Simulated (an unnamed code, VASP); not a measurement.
ZnS in VASP and in the unnamed code

```
Zn S
1.0
     3.74105    0.00000    0.00000
     0.00000    6.13335    0.00000
     0.00000    0.00000   28.03926
Zn S
10 10
Direct
  0.50000 0.95084 0.26806
  0.00000 0.51394 0.28460
  0.00000 0.00281 0.36672
  0.50000 0.50691 0.40282
  0.50000 0.00429 0.48136
  0.00000 0.50429 0.51864
  0.00000 0.00691 0.59718
  0.50000 0.50281 0.63328
  0.50000 0.01394 0.71540
  0.00000 0.45084 0.73194
  0.50000 0.61367 0.24415
  0.00000 0.13190 0.28867
  0.00000 0.62882 0.36400
  0.50000 0.13149 0.40437
  0.50000 0.63034 0.48024
  0.00000 0.13034 0.51976
  0.00000 0.63149 0.59563
  0.50000 0.12882 0.63600
  0.50000 0.63190 0.71133
  0.00000 0.11367 0.75585
```

Alike in both runs: functional LDA; k mesh 5 × 3 × 1; occupations gaussian, width 0.03 eV; no spin polarisation.

The unnamed code relaxed the structure, and its values are those at the end. VASP's run is a single point on that final structure, the one shown.

```csv
,VASP,unnamed code
version,VASP 6.6.1,unnamed code
potentials or method,"VASP PAW LDA potentials, release 64 (Zn, S), cutoff 400 eV","scalar-relativistic, plane waves, PAW"
valence electrons in the cell,180,180
```

The unnamed code gave:

| Item | Value |
| --- | --- |
| gap on the k mesh at the Fermi level (eV) | 2.21 |
| least direct gap on the mesh (eV) | 2.21 |
| rms of the force components (eV/Å) | 0.006 |

Task: Estimate VASP's values.

Result: gap on the k mesh at the Fermi level (eV): 2.24; least direct gap on the mesh (eV): 2.24; rms of the force components (eV/Å): 0.006.

The unnamed code warns that its potentials were made for another functional, while VASP's fit it. LDA's correlation is that of Perdew and Zunger in VASP and of Perdew and Wang (1992) in the unnamed code.

Time and hardware:

- unnamed code: 11 s of wall time on 1 NVIDIA H100 GPU, with 2 threads of an AMD EPYC 7R13 (Zen 3).

Each time is that of a single run on a shared host, so it is rough. The unnamed code's time covers its whole relaxation, of 5 steps. The unnamed code was a development build. These times show the scale of the cost.
